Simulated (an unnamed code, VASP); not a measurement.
One calculation of SiO2, two programs

```
CELL_PARAMETERS angstrom
4.18541 0.00000 0.00000
0.00000 4.18541 0.00000
0.00000 0.00000 2.66874
ATOMIC_POSITIONS crystal
Si 0.50000 0.50000 0.44379
Si 0.00000 0.00000 0.94379
O 0.69389 0.69389 0.00000
O 0.19389 0.80611 0.50000
O 0.30611 0.30611 0.00000
O 0.80611 0.19389 0.50000
```

Change from the starting cell: all Si atoms moved +0.150 Å, as atom 1 towards its neighbour atom 1 (Si) at 2.669 Å.

Alike in both runs: task single point; functional r2SCAN; k mesh 6 × 6 × 8; occupations gaussian, width 0.05 eV; no spin polarisation.

|  | VASP | unnamed code |
| --- | --- | --- |
| version | VASP 6.6.1 | unnamed code |
| potentials or method | VASP PAW PBE potentials, release 64 (Si, O) | scalar-relativistic, plane waves, PAW |
| plane-wave cutoff (eV) | 520 | 500 |
| valence electrons in the cell | 32 | 32 |

VASP gave:

* gap on the k mesh at the Fermi level (eV): 6.35
* least direct gap on the mesh (eV): 6.35
* pressure (GPa): 6.8
* traceless stress, the component that is largest in VASP (GPa): 3.01
* rms of the force components (eV/Å): 1.563

Question: What did the unnamed code give for the same quantities?

Answer: gap on the k mesh at the Fermi level (eV): 6.35; least direct gap on the mesh (eV): 6.35; pressure (GPa): 6.3; traceless stress, the component that is largest in VASP (GPa): 2.37; rms of the force components (eV/Å): 1.528.

VASP's potentials were made for PBE, not for r2SCAN. Atom by atom the forces differ by 0.038 eV/Å (rms over components).

Time and hardware:

- unnamed code: 5.5 s of wall time on 1 thread of an Intel Xeon 6975P-C (Granite Rapids), started by `dft run input.yaml --threads 1 --pin off --max-ram 2560MiB --backend cpu --events-out ev --progress --plain --runs-dir out`.

Each run was timed once on a host shared with other jobs, which can slow it. A run may also have computed things that aren't shown. The unnamed code was a development build.
